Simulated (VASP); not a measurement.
# Tl (Fm-3m) in VASP: single point with PBEsol

Aim: the single point of Tl with PBEsol.

Everything below comes from runs of VASP 6.6.1. Logs are shortened: lines on timing, memory, paths and dates and some standing lists are left out, and cuts for length are marked.

**1. The cell of the first run**

The structure is cubic, space group Fm-3m (No. 225). Conventional cell: a = 6.684 Å, b = 6.684 Å, c = 6.684 Å, α = 90.00°, β = 90.00°, γ = 90.00°.

**2. Single point, PBEsol**

INCAR

```
ALGO = Normal
EDIFF = 1E-6
ENCUT = 500
GGA = PS
GGA_COMPAT = False
ISIF = 2
ISMEAR = -1
LASPH = True
LCHARG = False
LREAL = False
LWAVE = False
NBANDS = 12
NELM = 120
PREC = Accurate
SIGMA = 0.1
```

KPOINTS

```
k-points
0
Gamma
  6 6 6
```

POSCAR

```
Tl
1.0
    0.0000000000      3.3420420000      3.3420420000
    3.3420420000      0.0000000000      3.3420420000
    3.3420420000      3.3420420000      0.0000000000
Tl
1
Direct
    0.0000000000      0.0000000000      0.0000000000
```

Potentials or basis: VASP PAW PBE potentials, release 64 (Tl_d).

Run with:

```console
$ cat potpaw_PBE.64/Tl_d/POTCAR > POTCAR
$ mpirun -np 1 vasp_std > vasp.out
```

OUTCAR:

```text
EDIFF = 1E-6
   ENCUT = 500
   GGA = PS
   ISIF = 2
   ISMEAR = -1
   LASPH = True
   LREAL = False
   NELM = 120
   PREC = Accurate

 ion  position               nearest neighbor table
   1  0.000  0.000  0.000-

  LATTYP: Found a face centered cubic cell.
 ALAT       =     6.6840840000

  Lattice vectors:

 A1 = (   0.0000000000,   3.3420420000,   3.3420420000)
 A2 = (   3.3420420000,   0.0000000000,   3.3420420000)
 A3 = (   3.3420420000,   3.3420420000,   0.0000000000)

Analysis of symmetry for initial positions (statically):
=====================================================================
 Subroutine PRICEL returns:
 Original cell was already a primitive cell.

 Routine SETGRP: Setting up the symmetry group for a
 face centered cubic supercell.

 Subroutine GETGRP returns: Found 48 space group operations
 (whereof 48 operations were pure point group operations)
 out of a pool of 48 trial point group operations.

The static configuration has the point symmetry O_h .

Analysis of symmetry for dynamics (positions and initial velocities):
=====================================================================
 Subroutine PRICEL returns:
 Original cell was already a primitive cell.

 Routine SETGRP: Setting up the symmetry group for a
 face centered cubic supercell.

 Subroutine GETGRP returns: Found 48 space group operations
 (whereof 48 operations were pure point group operations)
 out of a pool of 48 trial point group operations.

The dynamic configuration has the point symmetry O_h .

 Subroutine INISYM returns: Found 48 space group operations
 (whereof 48 operations are pure point group operations),
 and found     1 'primitive' translations

----------------------------------------------------------------------------------------

                                     Primitive cell

  volume of cell :      74.6562

  direct lattice vectors                    reciprocal lattice vectors
     0.000000000  3.342042000  3.342042000    -0.149609131  0.149609131  0.149609131
     3.342042000  0.000000000  3.342042000     0.149609131 -0.149609131  0.149609131
     3.342042000  3.342042000  0.000000000     0.149609131  0.149609131 -0.149609131

  length of vectors
     4.726361122  4.726361122  4.726361122     0.259130616  0.259130616  0.259130616

  position of ions in fractional coordinates (direct lattice)
     0.000000000  0.000000000  0.000000000

  ion indices of the primitive-cell ions
   primitive index   ion index
                 1           1

[... 69 lines left out ...]
   ISYM   =      2    0-nonsym 1-usesym 2-fastsym
   POTIM  = 0.5000    time-step for ionic-motion
   TEBEG  =    0.0;   TEEND  =   0.0 temperature during run
   PSTRESS=    0.0 pullay stress
   NELECT =      13.0000    total number of electrons
   NUPDOWN=      -1.0000    fix difference up-down
   EMIN   =  10.00;   EMAX   =-10.00  energy-range for DOS
   EFERMI =   0.00;   METHOD = LEGACY
   ISMEAR =    -1;   SIGMA  =   0.10  broadening in eV -4-tet -1-fermi 0-gaus
   EFERMI_NEDOS =   21; number of points for ismear=-14 and -15
   IALGO  =     38    algorithm
   IMIX   =      4    mixing-type and parameters
     AMIX     =   0.40;   BMIX     =  1.00
     AMIX_MAG =   1.60;   BMIX_MAG =  1.00
  volume/ion in A,a.u.               =      74.66       503.80
  Fermi-wavevector in a.u.,A,eV,Ry     =   0.914185  1.727559 11.370852  0.835734
  Thomas-Fermi vector in A             =   2.038783
   LORBIT       =      0    0 simple, 1 ext, 2 COOP (PROOUT), +10 PAW based schemes
   GGA     = PS    functional components
   LHFCALC =     F    Hartree Fock is set to
   AEXX    =    0.0000 exact exchange contribution
   IVDW    =     0    specifies the selected vdW correction
   LEPSILON=     F    determine dielectric tensor
   LRPA    =     F    only Hartree local field effects (RPA)
 non-spin polarized calculation
  energy-cutoff  :      500.00
  volume of cell :       74.66
 maximum number of plane-waves:      1917
 NGX is ok and might be reduce to    36
   NGX = 17   NGY = 17   NGZ = 17

 number of electron      13.0000001 magnetization

 Free energy of the ion-electron system (eV)
  ---------------------------------------------------
  ext. energy  EPLUGINS =         0.00000000
  ---------------------------------------------------
  free energy    TOTEN  =        -1.52374094 eV

  energy without entropy =       -1.45678745  energy(sigma->0) =       -1.49026419

 E-fermi :   0.5475     XC(G=0):  -6.3896

 val. band max:        0.5240600276   @ k =   0.3333   0.0000   0.0000
 cond. band min:       0.5487281718   @ k =  -0.3333   0.5000   0.1667
 fundamental gap:      0.0246681442
 Fermi energy:         0.5474542868

 k-point     1 :       0.0000    0.0000    0.0000
  band No.  band energies     occupation
      1     -11.3285      2.00000
      2     -11.3285      2.00000
      3     -11.3285      2.00000
      4     -11.3131      2.00000
      5     -11.3131      2.00000
      6      -6.2519      2.00000
      7       4.2787      0.00000
      8       4.2787      0.00000
      9       4.2787      0.00000
     10       4.9902      0.00000
     11       8.6902      0.00000
     12       8.8051      0.00000
[... 211 lines left out ...]
 k-point    16 :      -0.3333    0.5000    0.1667
  band No.  band energies     occupation
      1     -11.3317      2.00000
      2     -11.3258      2.00000
      3     -11.3059      2.00000
      4     -11.3036      2.00000
      5     -11.2927      2.00000
      6      -5.0956      2.00000
      7       0.5487      0.99363
      8       1.5771      0.00007
      9       1.9321      0.00000
     10       6.1424      0.00000
     11       7.2774      0.00000
     12       9.7158      0.00000

------------------------ aborting loop because EDIFF is reached ----------------------------------------

  FORCE on cell =-STRESS in cart. coord.  units (eV):
  Direction    XX          YY          ZZ          XY          YZ          ZX
  --------------------------------------------------------------------------------------
  -------------------------------------------------------------------------------------
  Total       -1.2918073     -1.2918073     -1.2918073      0.0000000      0.0000000      0.0000000
  in kB      -27.7231523    -27.7231523    -27.7231523      0.0000000      0.0000000      0.0000000
  external PRESSURE =     -27.7231523 kB  Pullay stress =       0.0000000 kB

 VOLUME and BASIS-vectors are now :
 -----------------------------------------------------------------------------
  energy-cutoff  :      500.00
  volume of cell :       74.66
      direct lattice vectors                 reciprocal lattice vectors
     0.000000000  3.342042000  3.342042000    -0.149609131  0.149609131  0.149609131
     3.342042000  0.000000000  3.342042000     0.149609131 -0.149609131  0.149609131
     3.342042000  3.342042000  0.000000000     0.149609131  0.149609131 -0.149609131

 POSITION                                       TOTAL-FORCE (eV/Angst)
 -----------------------------------------------------------------------------------
      0.00000      0.00000      0.00000        -0.000000     -0.000000     -0.000000
 -----------------------------------------------------------------------------------
    total drift:                               -0.000000      0.000000      0.000000

  FREE ENERGIE OF THE ION-ELECTRON SYSTEM (eV)
  ---------------------------------------------------
  free  energy   TOTEN  =        -1.5237409356 eV

  energy  without entropy=       -1.4567874534  energy(sigma->0) =       -1.49026419
```

stdout:

```text
POSCAR found type information on POSCAR Tl
 POSCAR found :  1 types and       1 ions
 scaLAPACK will be used
 -----------------------------------------------------------------------------
|                                                                             |
|                                                                             |
|     You enforced a specific xc type in the INCAR file but a different       |
|     I HOPE YOU KNOW WHAT YOU ARE DOING!                                     |
|                                                                             |
 -----------------------------------------------------------------------------

 LDA part: xc-table for (Slater+PW92), standard interpolation
 POSCAR, INCAR and KPOINTS ok, starting setup
 FFT: planning ... GRIDC
 FFT: planning ... GRID_SOFT
 FFT: planning ... GRID
 WAVECAR not read
 entering main loop
```

Wall time 6.2 s (1 thread of Intel Xeon 6975P-C (Granite Rapids), shared host); peak memory 0.19 GiB.

Results:

```
Free energy : -1.5237 eV
Pressure    : -2.8 GPa
```

Levels at points of the mesh, in eV from the Fermi level:
| k point | band 2 | band 3 | band 4 | band 5 | band 6 | band 7 | band 8 | band 9 | band 10 | band 11 |
| --- | --- | --- | --- | --- | --- | --- | --- | --- | --- | --- |
| (0.00, 0.00, 0.00) | -11.88 | -11.88 | -11.86 | -11.86 | -6.80 | 3.73 | 3.73 | 3.73 | 4.44 | 8.14 |
| (0.50, 0.00, 0.00) | -11.87 | -11.87 | -11.84 | -11.84 | -5.94 | -0.79 | 3.14 | 3.14 | 5.20 | 7.55 |
| (0.50, 0.50, 0.00) | -11.88 | -11.85 | -11.84 | -11.84 | -5.65 | -0.38 | 1.92 | 1.92 | 4.07 | 5.17 |

Caveat: the PAW data sets were made with another functional, which shifts forces and pressure a little; spin-orbit coupling is left out, which moves the levels of the heavy elements.
